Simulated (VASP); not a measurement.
# GaP (Pm-3m) in VASP: notebook

Aim: see how the results for GaP move with the level of theory and the settings. Levels: PBE, PBEsol. Tasks: single point.

Everything below comes from runs of VASP 6.6.1. Logs are shortened: lines on timing, memory, paths and dates and some standing lists are left out, and cuts for length are marked.

### Step 1. The cell of the first run

It takes space group Pm-3m (No. 221, cubic). Conventional cell: a = 3.186 Å, b = 3.186 Å, c = 3.186 Å, α = 90.00°, β = 90.00°, γ = 90.00°. Within 3.6 Å of Ga (site symmetry m-3m) lie 8 P at 2.76 Å and 6 Ga at 3.19 Å. P (site symmetry m-3m) has 8 Ga at 2.76 Å and 6 P at 3.19 Å within 3.6 Å.

### Step 2. Single point, PBE

INCAR

```
SYSTEM = GaP
PREC = Accurate ; ENCUT = 500
EDIFF = 1E-6 ; ISMEAR = -1
SIGMA = 0.02 ; LREAL = .FALSE.
LASPH = .TRUE. ; NELM = 120
ALGO = Normal ; ISIF = 2
LWAVE = .FALSE. ; LCHARG = .FALSE.
GGA = PE ; NBANDS = 16
GGA_COMPAT = .FALSE.
```

KPOINTS

```
regular mesh
0
G
  6 6 6
  0 0 0
```

POSCAR

```
GaP
1.0
    3.1864350770      0.0000000000      0.0000000000
    0.0000000000      3.1864350770      0.0000000000
    0.0000000000      0.0000000000      3.1864350770
Ga P
1 1
Direct
    0.0000000000      0.0000000000      0.0000000000
    0.5000000000      0.5000000000      0.5000000000
```

Potentials or basis: VASP PAW PBE potentials, release 64 (Ga_d, P).

Started as:

```bash
$ cat potpaw_PBE.64/Ga_d/POTCAR potpaw_PBE.64/P/POTCAR > POTCAR
$ mpirun -np 1 vasp_std > vasp.out
```

OUTCAR:

```text
SYSTEM = GaP
   PREC = Accurate
   ENCUT = 500
   EDIFF = 1E-6
   ISMEAR = -1
   LREAL = .FALSE.
   LASPH = .TRUE.
   NELM = 120
   ISIF = 2
   GGA = PE

 ion  position               nearest neighbor table
   1  0.000  0.000  0.000-   2 2.76   2 2.76   2 2.76   2 2.76   2 2.76   2 2.76   2 2.76   2 2.76

   2  0.500  0.500  0.500-   1 2.76   1 2.76   1 2.76   1 2.76   1 2.76   1 2.76   1 2.76   1 2.76

  LATTYP: Found a simple cubic cell.
 ALAT       =     3.1864350770

  Lattice vectors:

 A1 = (   3.1864350770,   0.0000000000,   0.0000000000)
 A2 = (   0.0000000000,   3.1864350770,   0.0000000000)
 A3 = (   0.0000000000,   0.0000000000,   3.1864350770)

Analysis of symmetry for initial positions (statically):
=====================================================================
 Subroutine PRICEL returns:
 Original cell was already a primitive cell.

 Routine SETGRP: Setting up the symmetry group for a
 simple cubic supercell.

 Subroutine GETGRP returns: Found 48 space group operations
 (whereof 48 operations were pure point group operations)
 out of a pool of 48 trial point group operations.

The static configuration has the point symmetry O_h .

Analysis of symmetry for dynamics (positions and initial velocities):
=====================================================================
 Subroutine PRICEL returns:
 Original cell was already a primitive cell.

 Routine SETGRP: Setting up the symmetry group for a
 simple cubic supercell.

 Subroutine GETGRP returns: Found 48 space group operations
 (whereof 48 operations were pure point group operations)
 out of a pool of 48 trial point group operations.

The dynamic configuration has the point symmetry O_h .

 Subroutine INISYM returns: Found 48 space group operations
 (whereof 48 operations are pure point group operations),
 and found     1 'primitive' translations

----------------------------------------------------------------------------------------

                                     Primitive cell

  volume of cell :      32.3530

  direct lattice vectors                    reciprocal lattice vectors
     3.186435077  0.000000000  0.000000000     0.313830339  0.000000000  0.000000000
     0.000000000  3.186435077  0.000000000     0.000000000  0.313830339  0.000000000
     0.000000000  0.000000000  3.186435077     0.000000000  0.000000000  0.313830339

  length of vectors
[... 76 lines left out ...]
   NELM   =    120;   NELMIN=  2; NELMDL= -5     # of ELM steps
   EDIFF  = 0.1E-05   stopping-criterion for ELM
   LREAL  =      F    real-space projection
   EDIFFG = 0.1E-04   stopping-criterion for IOM
   NSW    =      0    number of steps for IOM
   IBRION =     -1    ionic relax: 0-MD 1-quasi-New 2-CG
   NFREE  =      0    steps in history (QN), initial steepest desc. (CG)
   ISIF   =      2    stress and relaxation
   ISYM   =      2    0-nonsym 1-usesym 2-fastsym
   POTIM  = 0.5000    time-step for ionic-motion
   TEBEG  =    0.0;   TEEND  =   0.0 temperature during run
   PSTRESS=    0.0 pullay stress
   NELECT =      18.0000    total number of electrons
   NUPDOWN=      -1.0000    fix difference up-down
   EMIN   =  10.00;   EMAX   =-10.00  energy-range for DOS
   EFERMI =   0.00;   METHOD = LEGACY
   ISMEAR =    -1;   SIGMA  =   0.02  broadening in eV -4-tet -1-fermi 0-gaus
   EFERMI_NEDOS =   21; number of points for ismear=-14 and -15
   IALGO  =     38    algorithm
   IMIX   =      4    mixing-type and parameters
     AMIX     =   0.40;   BMIX     =  1.00
     AMIX_MAG =   1.60;   BMIX_MAG =  1.00
  volume/ion in A,a.u.               =      16.18       109.16
  Fermi-wavevector in a.u.,A,eV,Ry     =   1.346461  2.544443 24.666797  1.812958
  Thomas-Fermi vector in A             =   2.474291
   LORBIT       =      0    0 simple, 1 ext, 2 COOP (PROOUT), +10 PAW based schemes
   GGA     = PE    functional components
   LHFCALC =     F    Hartree Fock is set to
   AEXX    =    0.0000 exact exchange contribution
   IVDW    =     0    specifies the selected vdW correction
   LEPSILON=     F    determine dielectric tensor
   LRPA    =     F    only Hartree local field effects (RPA)
 non-spin polarized calculation
  energy-cutoff  :      500.00
  volume of cell :       32.35
 maximum number of plane-waves:       840
 NGX is ok and might be reduce to    24

 number of electron      17.9999991 magnetization

 Free energy of the ion-electron system (eV)
  ---------------------------------------------------
  ext. energy  EPLUGINS =         0.00000000
  ---------------------------------------------------
  free energy    TOTEN  =        -7.60792588 eV

  energy without entropy =       -7.60340749  energy(sigma->0) =       -7.60566668

 E-fermi :   7.3779     XC(G=0): -11.3920

 val. band max:        7.3634180704   @ k =   0.1667   0.1667   0.0000
 cond. band min:       7.4072659744   @ k =   0.5000   0.3333   0.1667
 fundamental gap:      0.0438479039
 Fermi energy:         7.3778633467

 k-point     1 :       0.0000    0.0000    0.0000
  band No.  band energies     occupation
      1      -7.3260      2.00000
      2      -7.3260      2.00000
      3      -7.1711      2.00000
      4      -7.1711      2.00000
      5      -7.1711      2.00000
      6      -6.4086      2.00000
[... 357 lines left out ...]
      3      -7.3283      2.00000
      4      -7.0978      2.00000
      5      -7.0978      2.00000
      6      -0.4112      2.00000
[... 8 lines left out ...]
     15      26.5712      0.00000
     16      28.1786      0.00000

------------------------ aborting loop because EDIFF is reached ----------------------------------------

  FORCE on cell =-STRESS in cart. coord.  units (eV):
  Direction    XX          YY          ZZ          XY          YZ          ZX
  --------------------------------------------------------------------------------------
  -------------------------------------------------------------------------------------
  Total        0.5699520      0.5699520      0.5699520      0.0000000     -0.0000000     -0.0000000
  in kB       28.2249804     28.2249804     28.2249804      0.0000000     -0.0000000     -0.0000000
  external PRESSURE =      28.2249804 kB  Pullay stress =       0.0000000 kB

 VOLUME and BASIS-vectors are now :
 -----------------------------------------------------------------------------
  energy-cutoff  :      500.00
  volume of cell :       32.35
      direct lattice vectors                 reciprocal lattice vectors
     3.186435077  0.000000000  0.000000000     0.313830339  0.000000000  0.000000000
     0.000000000  3.186435077  0.000000000     0.000000000  0.313830339  0.000000000
     0.000000000  0.000000000  3.186435077     0.000000000  0.000000000  0.313830339

 POSITION                                       TOTAL-FORCE (eV/Angst)
 -----------------------------------------------------------------------------------
      0.00000      0.00000      0.00000         0.000000      0.000000      0.000000
      1.59322      1.59322      1.59322         0.000000      0.000000      0.000000
 -----------------------------------------------------------------------------------
    total drift:                               -0.000000      0.000000      0.000000

  FREE ENERGIE OF THE ION-ELECTRON SYSTEM (eV)
  ---------------------------------------------------
  free  energy   TOTEN  =        -7.6079258785 eV

  energy  without entropy=       -7.6034074877  energy(sigma->0) =       -7.60566668
```

stdout:

```text
POSCAR found type information on POSCAR GaP
 POSCAR found :  2 types and       2 ions
 scaLAPACK will be used
 LDA part: xc-table for (Slater+PW92), standard interpolation
 POSCAR, INCAR and KPOINTS ok, starting setup
 FFT: planning ... GRIDC
 FFT: planning ... GRID_SOFT
 FFT: planning ... GRID
 WAVECAR not read
 entering main loop
```

Wall time 6 s (1 thread of AMD EPYC 7R43 (Zen 3), shared host); peak memory 0.1 GiB.

Results:

```yaml
Free_energy: -7.6079 eV
Pressure: 2.8 GPa
Band_gap_on_the_k_mesh: zero (bands 9 and 10 overlap by 3.08 eV)
```

Caveat: the structure was generated, so it needn't be the stable form of GaP.

### Step 3. Single point, PBEsol

INCAR

```
  PREC = Accurate
  ENCUT = 500
  EDIFF = 1E-6
  ISMEAR = -1
  SIGMA = 0.02
  LREAL = False
  LASPH = True
  NELM = 120
  ALGO = Normal
  ISIF = 2
  LWAVE = False
  LCHARG = False
  GGA = PS
  NBANDS = 16
  GGA_COMPAT = False
```

KPOINTS

```
regular mesh
0
Gamma
  8 8 8
```

POSCAR is that of step 2.

Potentials or basis: VASP PAW PBE potentials, release 64 (Ga_d, P).

Started as:

```bash
$ cat potpaw_PBE.64/Ga_d/POTCAR potpaw_PBE.64/P/POTCAR > POTCAR
$ mpirun -np 1 vasp_std > vasp.out
```

It took 8.5 s on 1 thread of AMD EPYC 7R43 (Zen 3), shared host; peak memory 0.11 GiB.

The run converged. Its results:

```yaml
Free_energy: -8.5797 eV
Pressure: -1.8 GPa
Band_gap_on_the_k_mesh: zero (bands 9 and 10 overlap by 3.65 eV)
```

Levels at points of the mesh, in eV from the Fermi level:
```tsv
k point	band 7	band 8	band 9	band 10	band 11	band 12
(0.00, 0.00, 0.00)	-1.06	-0.94	-0.94	-0.94	4.20	4.20
(0.50, 0.00, 0.00)	-9.03	1.12	1.12	3.42	3.90	4.78
(0.50, 0.50, 0.00)	-5.91	-5.91	-4.96	2.00	7.56	7.56
(0.50, 0.50, 0.50)	-3.05	-3.05	-3.05	-1.63	-1.00	-1.00
```

Caveat: the structure was generated, so it needn't be the stable form of GaP; the PAW data sets were made with another functional, which shifts forces and pressure a little.

### Step 4. Single point, PBE, non-collinear spin, zero start, spin-orbit coupling

INCAR

```
ALGO     = Normal         # electronic algorithm
EDIFF    = 1E-6           # SCF threshold, eV
ENCUT    = 500            # plane-wave cutoff, eV
GGA      = PE             # functional
GGA_COMPAT= False        
ISIF     = 2              # what is computed and relaxed
ISMEAR   = -1             # smearing method
LASPH    = True           # aspherical terms in the spheres
LCHARG   = False          # write CHGCAR
LORBIT   = 11             # projections on sites
LORBMOM  = True         
LREAL    = False          # projectors in reciprocal space
LSORBIT  = True           # spin-orbit coupling
LWAVE    = False          # write WAVECAR
MAGMOM   = 0 0 0 0 0 0    # initial moments
NBANDS   = 30             # bands
NELM     = 200            # most SCF steps
PREC     = Accurate       # precision mode
SIGMA    = 0.02           # smearing width, eV
```

KPOINTS

```
k-points
0
Gamma
  6 6 6
```

POSCAR is that of step 3.

Started as:

```bash
$ cat potpaw_PBE.64/Ga_d/POTCAR potpaw_PBE.64/P/POTCAR > POTCAR
$ mpirun -np 1 vasp_ncl > vasp.out
```

Wall time 23 s (1 thread of AMD EPYC 7R43 (Zen 3), shared host); peak memory 0.17 GiB.

The run converged. Its results:

| Item | Value |
| --- | --- |
| Free energy | -7.6131 eV |
| Pressure | 2.8 GPa |
| Net moment | 0.00 μB per cell |
| Valence electrons inside the program's atomic spheres | Ga 11.53; P 2.38 |

Moments on the atoms (μB; x, y, z):
```
Ga  0.00 0.00 0.00
P   0.00 0.00 0.00
```

Caveat: the structure was generated, so it needn't be the stable form of GaP.

### Step 5. Summary

| level | spin | k mesh | gap on the mesh (eV) | pressure (GPa) |
| --- | --- | --- | --- | --- |
| PBE | off | 6 × 6 × 6 | none | 2.8 |
| PBEsol | off | 8 × 8 × 8 | none | -1.8 |
| PBE | non-collinear, zero start, SOC | 6 × 6 × 6 | - | 2.8 |

Alike in all rows: task single point; potentials or basis VASP PAW PBE potentials, release 64 (Ga_d, P); cell as given; cutoff (eV) 500; smearing fermi-dirac 0.02 eV.

The pressure there spans -1.8 GPa (PBEsol) to 2.8 GPa (PBE); a positive pressure means that this level wants a larger cell, a negative one a smaller.

Caveats: the structure was generated, so it needn't be the stable form of GaP; the PAW data sets were made with another functional, which shifts forces and pressure a little (at least some runs).

Absolute energies hang on the potentials; compare differences alone.

The gap in the log of VASP goes by the Fermi energy; the results here count the filled bands.